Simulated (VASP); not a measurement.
Write the native input for VASP 6.6.1 that does the following.

- Task: single point
- Functional: PBE
- Potentials or basis: VASP PAW PBE potentials, release 64 (Na_pv, B)
- Cutoff: 500 eV
- k mesh: 10 × 10 × 10
- Occupations: gaussian, width 0.1 eV
- Spin: no spin polarisation
- Dipole correction: no
- Further INCAR settings: ALGO = Normal; EDIFF = 1e-06; NBANDS = 22

The structure of NaB2 lies in POSCAR:

```
NaB2
1.0
    0.0000000000      3.0364223019      3.0364223019
    3.0364223019      0.0000000000      3.0364223019
    3.0364223019      3.0364223019      0.0000000000
Na B
2 4
Direct
    0.0000000000      0.0000000000      0.0000000000
    0.2500000000      0.2500000000      0.2500000000
    0.6250000000      0.6250000000      0.1250000000
    0.6250000000      0.1250000000      0.6250000000
    0.6250000000      0.6250000000      0.6250000000
    0.1250000000      0.6250000000      0.6250000000
```

One way to write it, as run:

INCAR

```
ALGO     = Normal         # electronic algorithm
EDIFF    = 1E-6           # SCF threshold, eV
ENCUT    = 500            # plane-wave cutoff, eV
GGA      = PE             # functional
GGA_COMPAT= F            
ISIF     = 2              # what is computed and relaxed
ISMEAR   = 0              # smearing method
LASPH    = T              # aspherical terms in the spheres
LCHARG   = F              # write CHGCAR
LREAL    = F              # projectors in reciprocal space
LWAVE    = F              # write WAVECAR
NBANDS   = 22             # bands
NELM     = 120            # most SCF steps
PREC     = Accurate       # precision mode
SIGMA    = 0.1            # smearing width, eV
```

KPOINTS

```
k-points
0
Gamma
  10 10 10
```

Potentials or basis: VASP PAW PBE potentials, release 64 (Na_pv, B).

Launch:

```sh
$ cat potpaw_PBE.64/Na_pv/POTCAR potpaw_PBE.64/B/POTCAR > POTCAR
$ mpirun -np 1 vasp_std > vasp.out
```

It gave:

The pressure is 0.2 GPa and the band gap on the k mesh is zero (bands 13 and 14 overlap by 4.40 eV).

Run time: 39 s on 1 thread of Intel Xeon 8481C (shared host), peak memory 0.19 GiB.
